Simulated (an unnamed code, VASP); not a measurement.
**YPtC2N2: VASP beside the unnamed code**

```xyz
6
Lattice="3.4343 -4.6934 -0.0061 3.4343 4.6934 -0.0061 -1.8782 0.0000 3.0761" Properties=species:S:1:pos:R:3 pbc="T T T"
Y     2.4951    0.0000    1.5320
Pt    0.0000    0.0000    0.0000
C     3.4343   -2.7781   -0.0061
C     3.4343    2.7781   -0.0061
N     3.4343   -1.5754   -0.0061
N     3.4343    1.5754   -0.0061
```

Alike in both runs: functional PBE; k mesh 8 × 8 × 12; occupations gaussian, width 0.1 eV; no spin polarisation.

The unnamed code relaxed the structure, and its values are those at the end. VASP's run is a single point on that final structure, the one shown.

```csv
,VASP,unnamed code
version,VASP 6.6.1,unnamed code
potentials or method,"VASP PAW PBE potentials, release 64 (Y_sv, Pt_sv_GW, C, N)","scalar-relativistic, plane waves, PAW"
plane-wave cutoff (eV),700,420
valence electrons in the cell,47,47
```

The unnamed code gave:

| Item | Value |
| --- | --- |
| gap on the k mesh at the Fermi level (eV) | none |
| pressure (GPa) | 0.0 |
| rms of the force components (eV/Å) | 0.000 |

Estimate VASP's values.

gap on the k mesh at the Fermi level (eV): none; pressure (GPa): 0.1; rms of the force components (eV/Å): 0.116.

A gap of «none» marks a metal or a gap that the smearing closes. The functional is the same, so the differences come from potentials, cutoffs and numerics.

Neither program's run includes spin-orbit coupling. Noted on VASP's run: the standard files for N, O and F lose accuracy on very short bonds.

Time and hardware:

- unnamed code: 111 s of wall time on 1 thread of an Intel Xeon 6975P-C (Granite Rapids), started by `dft run input.yaml --threads 1 --pin off --max-ram 2560MiB --backend cpu --events-out ev --progress --plain --runs-dir out`.

Each time is that of a single run on a host shared with other jobs, which can slow it. The unnamed code's time covers its whole relaxation, of 7 steps. The unnamed code was a development build.
